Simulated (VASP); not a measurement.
# PbS (Fm-3m) in VASP: a series of runs

PbS is run at these levels: PBE0; tasks: single point.

Everything below comes from runs of VASP 6.6.1. Logs are shortened: lines on timing, memory, paths and dates and some standing lists are left out, and cuts for length are marked.

**1. The cell of the first run**

The structure is cubic, space group Fm-3m (No. 225). The conventional cell has a = 5.851 Å, b = 5.851 Å, c = 5.851 Å, α = 90.00°, β = 90.00°, γ = 90.00°. Within 3.9 Å of Pb (site symmetry m-3m) lie 6 S at 2.93 Å. S (site symmetry m-3m) has 6 Pb at 2.93 Å within 3.9 Å.

**2. Single point, PBE0**

File POSCAR:

```
PbS
1.0
    0.0000000000      2.9256673838      2.9256673838
    2.9256673838      0.0000000000      2.9256673838
    2.9256673838      2.9256673838      0.0000000000
Pb S
1 1
Direct
    0.0000000000      0.0000000000      0.0000000000
    0.5000000000      0.5000000000      0.5000000000
```

File INCAR.step1:

```
PREC = Accurate
ENCUT = 520
EDIFF = 1E-5
ISMEAR = -1
SIGMA = 0.05
LREAL = F
LASPH = T
NELM = 60
ALGO = Normal
ISIF = 2
LWAVE = T
LCHARG = F
NBANDS = 17
GGA = PE
```

File INCAR.step2:

```
PREC = Accurate
ENCUT = 520
EDIFF = 1E-7
ISMEAR = -1
SIGMA = 0.05
LREAL = F
LASPH = T
NELM = 60
ALGO = Normal
ISIF = 2
LWAVE = F
LCHARG = F
GGA = PE
LHFCALC = T
AEXX = 0.25
PRECFOCK = Normal
NBANDS = 17
ISTART = 1
```

File KPOINTS:

```
Automatic mesh
0
Gamma
  4 4 4
```

Potentials or basis: VASP PAW PBE potentials, release 64 (Pb_d, S).

The run is started by

```bash
> cat potpaw_PBE.64/Pb_d/POTCAR potpaw_PBE.64/S/POTCAR > POTCAR
> cp INCAR.step1 INCAR
> mpirun -np 1 vasp_std > vasp.out
> cp INCAR.step2 INCAR
> mpirun -np 1 vasp_std > vasp.out
```

OUTCAR:

```text
PREC = Accurate
   ENCUT = 520
   EDIFF = 1E-7
   ISMEAR = -1
   LREAL = F
   LASPH = T
   NELM = 60
   ISIF = 2
   GGA = PE
   LHFCALC = T
   AEXX = 0.25
   PRECFOCK = Normal
   ISTART = 1

 ion  position               nearest neighbor table
   1  0.000  0.000  0.000-   2 2.93   2 2.93   2 2.93   2 2.93   2 2.93   2 2.93
   2  0.500  0.500  0.500-   1 2.93   1 2.93   1 2.93   1 2.93   1 2.93   1 2.93

  LATTYP: Found a face centered cubic cell.
 ALAT       =     5.8513347676

  Lattice vectors:

 A1 = (   0.0000000000,   2.9256673838,   2.9256673838)
 A2 = (   2.9256673838,   0.0000000000,   2.9256673838)
 A3 = (   2.9256673838,   2.9256673838,   0.0000000000)

Analysis of symmetry for initial positions (statically):
=====================================================================
 Subroutine PRICEL returns:
 Original cell was already a primitive cell.

 Routine SETGRP: Setting up the symmetry group for a
 face centered cubic supercell.

 Subroutine GETGRP returns: Found 48 space group operations
 (whereof 48 operations were pure point group operations)
 out of a pool of 48 trial point group operations.

The static configuration has the point symmetry O_h .

Analysis of symmetry for dynamics (positions and initial velocities):
=====================================================================
 Subroutine PRICEL returns:
 Original cell was already a primitive cell.

 Routine SETGRP: Setting up the symmetry group for a
 face centered cubic supercell.

 Subroutine GETGRP returns: Found 48 space group operations
 (whereof 48 operations were pure point group operations)
 out of a pool of 48 trial point group operations.

The dynamic configuration has the point symmetry O_h .

 Subroutine INISYM returns: Found 48 space group operations
 (whereof 48 operations are pure point group operations),
 and found     1 'primitive' translations

----------------------------------------------------------------------------------------

                                     Primitive cell

  volume of cell :      50.0847

  direct lattice vectors                    reciprocal lattice vectors
     0.000000000  2.925667384  2.925667384    -0.170901177  0.170901177  0.170901177
[... 70 lines left out ...]
   LREAL  =      F    real-space projection
   EDIFFG = 0.1E-05   stopping-criterion for IOM
   NSW    =      0    number of steps for IOM
   IBRION =     -1    ionic relax: 0-MD 1-quasi-New 2-CG
   NFREE  =      0    steps in history (QN), initial steepest desc. (CG)
   ISIF   =      2    stress and relaxation
   ISYM   =      3    0-nonsym 1-usesym 2-fastsym
   POTIM  = 0.5000    time-step for ionic-motion
   TEBEG  =    0.0;   TEEND  =   0.0 temperature during run
   PSTRESS=    0.0 pullay stress
   NELECT =      20.0000    total number of electrons
   NUPDOWN=      -1.0000    fix difference up-down
   EMIN   =  10.00;   EMAX   =-10.00  energy-range for DOS
   EFERMI =   0.00;   METHOD = LEGACY
   ISMEAR =    -1;   SIGMA  =   0.05  broadening in eV -4-tet -1-fermi 0-gaus
   EFERMI_NEDOS =   21; number of points for ismear=-14 and -15
   IALGO  =     38    algorithm
   IMIX   =      1    mixing-type and parameters
     AMIX     =   0.40;   BMIX     =  1.00
     AMIX_MAG =   1.60;   BMIX_MAG =  1.00
  volume/ion in A,a.u.               =      25.04       168.99
  Fermi-wavevector in a.u.,A,eV,Ry     =   1.205544  2.278149 19.773855  1.453337
  Thomas-Fermi vector in A             =   2.341238
   LORBIT       =      0    0 simple, 1 ext, 2 COOP (PROOUT), +10 PAW based schemes
   GGA     = PE    functional components
   LHFCALC =     T    Hartree Fock is set to
   PRECFOCK=normal    Normal, Fast or Accurate (Low or Medium for compatibility)
   ENCUT4O =  -1.0   cutoff for four orbital integrals eV
   NKREDX  =     1    reduce k-point grid by
   NKREDY  =     1    reduce k-point grid by
   NKREDZ  =     1    reduce k-point grid by
   AEXX    =    0.2500 exact exchange contribution
   HFSCREEN=    0.0000 screening length (either q_TF or 0.3 A-1)
   HFSCREENC=   0.0000 screening length for correlation (either q_TF or 0.3 A-1)
   ENCUTFOCK=  -1.0 apply spherical cutoff to Coloumb kernel
   IVDW    =     0    specifies the selected vdW correction
   LEPSILON=     F    determine dielectric tensor
   LRPA    =     F    only Hartree local field effects (RPA)
 non-spin polarized calculation
  energy-cutoff  :      520.00
  volume of cell :       50.08
 maximum number of plane-waves:      1363
 NGX is ok and might be reduce to    32

 number of electron      19.9999996 magnetization

 Free energy of the ion-electron system (eV)
  ---------------------------------------------------
  ext. energy  EPLUGINS =         0.00000000
  ---------------------------------------------------
  free energy    TOTEN  =       -11.42220556 eV

  energy without entropy =      -11.42220513  energy(sigma->0) =      -11.42220535

 E-fermi :   6.4630     XC(G=0):  -7.8091

 val. band max:        5.8174800932   @ k =   0.5000   0.0000   0.0000
 cond. band min:       7.1084291809   @ k =   0.5000   0.0000   0.0000
 fundamental gap:      1.2909490877
 Fermi energy:         6.4629578736

 k-point     1 :       0.0000    0.0000    0.0000
  band No.  band energies     occupation
      1     -12.9766      2.00000
      2     -12.9766      2.00000
      3     -12.9766      2.00000
      4     -12.9762      2.00000
      5     -12.9762      2.00000
      6      -9.8927      2.00000
[... 137 lines left out ...]
      4     -12.9583      2.00000
      5     -12.9055      2.00000
      6      -7.8582      2.00000
[... 9 lines left out ...]
     16      19.6742      0.00000
     17      19.8200      0.00000

------------------------ aborting loop because EDIFF is reached ----------------------------------------

  FORCE on cell =-STRESS in cart. coord.  units (eV):
  Direction    XX          YY          ZZ          XY          YZ          ZX
  --------------------------------------------------------------------------------------
  -------------------------------------------------------------------------------------
  Total        1.1866328      1.1866328      1.1866328     -0.0000000      0.0000000      0.0000000
  in kB       37.9596415     37.9596415     37.9596415     -0.0000000      0.0000000      0.0000000
  external PRESSURE =      37.9596415 kB  Pullay stress =       0.0000000 kB

 VOLUME and BASIS-vectors are now :
 -----------------------------------------------------------------------------
  energy-cutoff  :      520.00
  volume of cell :       50.08
      direct lattice vectors                 reciprocal lattice vectors
     0.000000000  2.925667384  2.925667384    -0.170901177  0.170901177  0.170901177
     2.925667384  0.000000000  2.925667384     0.170901177 -0.170901177  0.170901177
     2.925667384  2.925667384  0.000000000     0.170901177  0.170901177 -0.170901177

 POSITION                                       TOTAL-FORCE (eV/Angst)
 -----------------------------------------------------------------------------------
      0.00000      0.00000      0.00000        -0.000000     -0.000000      0.000000
      2.92567      2.92567      2.92567         0.000000      0.000000     -0.000000
 -----------------------------------------------------------------------------------
    total drift:                                0.000000      0.000000      0.000000

  FREE ENERGIE OF THE ION-ELECTRON SYSTEM (eV)
  ---------------------------------------------------
  free  energy   TOTEN  =       -11.4222055630 eV

  energy  without entropy=      -11.4222051328  energy(sigma->0) =      -11.42220535
```

OSZICAR.step1:

```text
N       E                     dE             d eps       ncg     rms          rms(c)
DAV:   1     0.156785662030E+03    0.15679E+03   -0.95628E+03   272   0.124E+03
DAV:   2     0.233227714244E+01   -0.15445E+03   -0.14902E+03   280   0.309E+02
DAV:   3    -0.887376541314E+01   -0.11206E+02   -0.11136E+02   362   0.885E+01
DAV:   4    -0.913408764000E+01   -0.26032E+00   -0.26011E+00   342   0.145E+01
DAV:   5    -0.914450423408E+01   -0.10417E-01   -0.10416E-01   440   0.283E+00    0.490E+00
DAV:   6    -0.869332501593E+01    0.45118E+00   -0.13069E+00   420   0.795E+00    0.363E+00
DAV:   7    -0.869298848033E+01    0.33654E-03   -0.12803E-01   334   0.181E+00    0.202E+00
DAV:   8    -0.869577529630E+01   -0.27868E-02   -0.13958E-02   324   0.126E+00    0.178E-01
DAV:   9    -0.869542378182E+01    0.35151E-03   -0.33808E-03   415   0.463E-01    0.803E-02
DAV:  10    -0.869555062860E+01   -0.12685E-03   -0.34619E-04   308   0.108E-01    0.324E-02
DAV:  11    -0.869556728098E+01   -0.16652E-04   -0.31123E-05   356   0.490E-02    0.128E-02
DAV:  12    -0.869556704009E+01    0.24089E-06   -0.45574E-06   235   0.318E-02
   1 F= -.86955670E+01 E0= -.86933735E+01  d E =-.438712E-02
```

Wall time 13 min (1 thread of Intel Xeon Platinum 8259CL at 2.50GHz (Skylake/Cascade Lake), shared host); peak memory 0.19 GiB.

What came out:

| Item | Value |
| --- | --- |
| Free energy | -11.4222 eV |
| Pressure | 3.8 GPa |
| Band gap on the k mesh | 1.29 eV |

Levels at points of the mesh, in eV from the valence-band top:
| k point | band 8 | band 9 | band 10 | band 11 | band 12 | band 13 |
| --- | --- | --- | --- | --- | --- | --- |
| (0.00, 0.00, 0.00) | -2.89 | -2.89 | -2.89 | 6.83 | 6.83 | 6.83 |
| (0.50, 0.00, 0.00) | -2.43 | -2.43 | 0.00 | 1.29 | 3.00 | 3.00 |
| (0.50, 0.50, 0.00) | -6.41 | -4.36 | -4.36 | 4.79 | 7.29 | 7.42 |

Caveat: the k points lie up to 0.46 Å⁻¹ apart; the PAW data sets were made with another functional, which shifts forces and pressure a little; spin-orbit coupling is left out, which moves the levels of the heavy elements. A k mesh can miss the band edges.

**3. Single point, PBE0**

This run uses another cell than the first one, of 25.56 Å³/atom.

File POSCAR:

```
PbS
1.0
    0.0000000000      2.9458450378      2.9458450378
    2.9458450378      0.0000000000      2.9458450378
    2.9458450378      2.9458450378      0.0000000000
Pb S
1 1
Direct
    0.0000000000      0.0000000000      0.0000000000
    0.5000000000      0.5000000000      0.5000000000
```

File INCAR.step1:

```
ALGO = Normal ; EDIFF = 1E-5
ENCUT = 520 ; GGA = PE
ISIF = 2 ; ISMEAR = -1
LASPH = True ; LCHARG = False
LREAL = False ; LWAVE = True
NBANDS = 17 ; NELM = 80
PREC = Accurate ; SIGMA = 0.05
```

File INCAR.step2:

```
AEXX = 0.25 ; ALGO = Normal
EDIFF = 1E-6 ; ENCUT = 520
GGA = PE ; ISIF = 2
ISMEAR = -1 ; ISTART = 1
LASPH = True ; LCHARG = False
LHFCALC = True ; LREAL = False
LWAVE = False ; NBANDS = 17
NELM = 80 ; PREC = Accurate
PRECFOCK = Normal ; SIGMA = 0.05
```

File KPOINTS:

```
k-points
0
Gamma
  4 4 4
```

Potentials or basis: VASP PAW PBE potentials, release 64 (Pb_d, S).

The run is started by

```bash
> cat potpaw_PBE.64/Pb_d/POTCAR potpaw_PBE.64/S/POTCAR > POTCAR
> cp INCAR.step1 INCAR
> mpirun -np 1 vasp_std > vasp.out
> cp INCAR.step2 INCAR
> mpirun -np 1 vasp_std > vasp.out
```

It took 13 min on 1 thread of Intel Xeon Platinum 8259CL at 2.50GHz (Skylake/Cascade Lake), shared host; peak memory 0.18 GiB.

The run converged. Its results:

* Free energy: -11.4426 eV
* Pressure: 2.3 GPa
* Band gap on the k mesh: 1.39 eV

Levels at points of the mesh, in eV from the valence-band top:
| k point | band 6 | band 7 | band 8 | band 9 | band 10 | band 11 | band 12 | band 13 | band 14 | band 15 |
| --- | --- | --- | --- | --- | --- | --- | --- | --- | --- | --- |
| (0.00, 0.00, 0.00) | -15.46 | -6.46 | -2.74 | -2.74 | -2.74 | 6.81 | 6.81 | 6.81 | 8.06 | 8.06 |
| (0.50, 0.00, 0.00) | -14.09 | -9.92 | -2.30 | -2.30 | 0.00 | 1.39 | 3.09 | 3.09 | 10.16 | 11.77 |
| (0.50, 0.50, 0.00) | -13.56 | -7.85 | -6.18 | -4.18 | -4.18 | 4.92 | 7.25 | 7.37 | 7.37 | 12.94 |

Caveat: the k points lie up to 0.46 Å⁻¹ apart; the PAW data sets were made with another functional, which shifts forces and pressure a little; spin-orbit coupling is left out, which moves the levels of the heavy elements. A k mesh can miss the band edges.

**4. Single point, PBE0**

This run uses another cell than the first one, of 26.09 Å³/atom.

File POSCAR:

```
PbS
1.0
    0.0000000000      2.9657500000      2.9657500000
    2.9657500000      0.0000000000      2.9657500000
    2.9657500000      2.9657500000      0.0000000000
Pb S
1 1
Direct
    0.0000000000      0.0000000000      0.0000000000
    0.5000000000      0.5000000000      0.5000000000
```

File INCAR.step1:

```
SYSTEM = PbS
ALGO = Normal
EDIFF = 1E-5
ENCUT = 520
GGA = PE
ISIF = 2
ISMEAR = -1
LASPH = .TRUE.
LCHARG = .FALSE.
LREAL = .FALSE.
LWAVE = .TRUE.
NBANDS = 17
NELM = 80
PREC = Accurate
SIGMA = 0.05
```

File INCAR.step2:

```
SYSTEM = PbS
AEXX = 0.25
ALGO = Normal
EDIFF = 1E-7
ENCUT = 520
GGA = PE
ISIF = 2
ISMEAR = -1
ISTART = 1
LASPH = .TRUE.
LCHARG = .FALSE.
LHFCALC = .TRUE.
LREAL = .FALSE.
LWAVE = .FALSE.
NBANDS = 17
NELM = 80
PREC = Accurate
PRECFOCK = Normal
SIGMA = 0.05
```

File KPOINTS:

```
k-points
0
G
  4 4 4
  0 0 0
```

The run is started by

```bash
> cat potpaw_PBE.64/Pb_d/POTCAR potpaw_PBE.64/S/POTCAR > POTCAR
> cp INCAR.step1 INCAR
> mpirun -np 1 vasp_std > vasp.out
> cp INCAR.step2 INCAR
> mpirun -np 1 vasp_std > vasp.out
```

It took 14 min on 1 thread of Intel Xeon Platinum 8259CL at 2.50GHz (Skylake/Cascade Lake), shared host; peak memory 0.19 GiB.

The run converged. Its results:

* Free energy: -11.4540 eV
* Pressure: 1.0 GPa
* Band gap on the k mesh: 1.48 eV

Levels at points of the mesh, in eV from the valence-band top:
```tsv
k point	band 6	band 7	band 8	band 9	band 10	band 11	band 12	band 13	band 14	band 15
(0.00, 0.00, 0.00)	-15.23	-6.47	-2.59	-2.59	-2.59	6.77	6.77	6.77	8.14	8.14
(0.50, 0.00, 0.00)	-13.91	-9.75	-2.17	-2.17	0.00	1.48	3.18	3.18	10.16	11.84
(0.50, 0.50, 0.00)	-13.42	-7.78	-5.95	-4.00	-4.00	5.05	7.21	7.32	7.32	12.95
```

Caveat: the k points lie up to 0.46 Å⁻¹ apart; the PAW data sets were made with another functional, which shifts forces and pressure a little; spin-orbit coupling is left out, which moves the levels of the heavy elements.

**5. Single point, PBE0**

This run uses another cell than the first one, of 26.61 Å³/atom.

File POSCAR:

```
PbS
1.0
    0.0000000000      2.9853913009      2.9853913009
    2.9853913009      0.0000000000      2.9853913009
    2.9853913009      2.9853913009      0.0000000000
Pb S
1 1
Direct
    0.0000000000      0.0000000000      0.0000000000
    0.5000000000      0.5000000000      0.5000000000
```

File INCAR.step1:

```
SYSTEM = PbS
PREC = Accurate
ENCUT = 520
EDIFF = 1E-5
ISMEAR = -1
SIGMA = 0.05
LREAL = .False.
LASPH = .True.
NELM = 80
ALGO = Normal
ISIF = 2
LWAVE = .True.
LCHARG = .False.
GGA = PE
NBANDS = 17
```

File INCAR.step2:

```
SYSTEM = PbS
PREC = Accurate
ENCUT = 520
EDIFF = 1E-6
ISMEAR = -1
SIGMA = 0.05
LREAL = .False.
LASPH = .True.
NELM = 80
ALGO = Normal
ISIF = 2
LWAVE = .False.
LCHARG = .False.
GGA = PE
LHFCALC = .True.
AEXX = 0.25
PRECFOCK = Normal
ISTART = 1
NBANDS = 17
```

File KPOINTS:

```
regular mesh
0
Gamma
  4 4 4
  0 0 0
```

The run is started by

```bash
> cat potpaw_PBE.64/Pb_d/POTCAR potpaw_PBE.64/S/POTCAR > POTCAR
> cp INCAR.step1 INCAR
> mpirun -np 1 vasp_std > vasp.out
> cp INCAR.step2 INCAR
> mpirun -np 1 vasp_std > vasp.out
```

Run time: 13 min. Hardware: 1 thread of Intel Xeon Platinum 8259CL at 2.50GHz (Skylake/Cascade Lake), shared host; peak memory 0.19 GiB.

It converged, with:

```yaml
Free_energy: -11.4572 eV
Pressure: -0.2 GPa
Band_gap_on_the_k_mesh: 1.56 eV
```

Levels at points of the mesh, in eV from the valence-band top:
| k point | band 8 | band 9 | band 10 | band 11 | band 12 | band 13 |
| --- | --- | --- | --- | --- | --- | --- |
| (0.00, 0.00, 0.00) | -2.46 | -2.46 | -2.46 | 6.74 | 6.74 | 6.74 |
| (0.50, 0.00, 0.00) | -2.05 | -2.05 | 0.00 | 1.56 | 3.25 | 3.25 |
| (0.50, 0.50, 0.00) | -5.74 | -3.83 | -3.83 | 5.17 | 7.17 | 7.27 |

Caveat: the k points lie up to 0.46 Å⁻¹ apart; the PAW data sets were made with another functional, which shifts forces and pressure a little; spin-orbit coupling is left out, which moves the levels of the heavy elements. A k mesh can miss the band edges.

**6. Overview**

| cell | gap on the mesh (eV) | pressure (GPa) |
| --- | --- | --- |
| a = 4.138 Å, angles 60.0°, 2 atoms | 1.29 | 3.8 |
| a = 4.166 Å, angles 60.0°, 2 atoms | 1.39 | 2.3 |
| a = 4.194 Å, angles 60.0°, 2 atoms | 1.48 | 1.0 |
| a = 4.222 Å, angles 60.0°, 2 atoms | 1.56 | -0.2 |

Alike in all rows: task single point; level PBE0; potentials or basis VASP PAW PBE potentials, release 64 (Pb_d, S); no spin polarisation; k mesh 4 × 4 × 4; cutoff (eV) 520; smearing fermi-dirac 0.05 eV.

Caveats: all runs use coarse meshes; the PAW data sets were made with another functional, which shifts forces and pressure a little; spin-orbit coupling is left out, which moves the levels of the heavy elements.

Absolute energies hang on the potentials; compare differences alone.
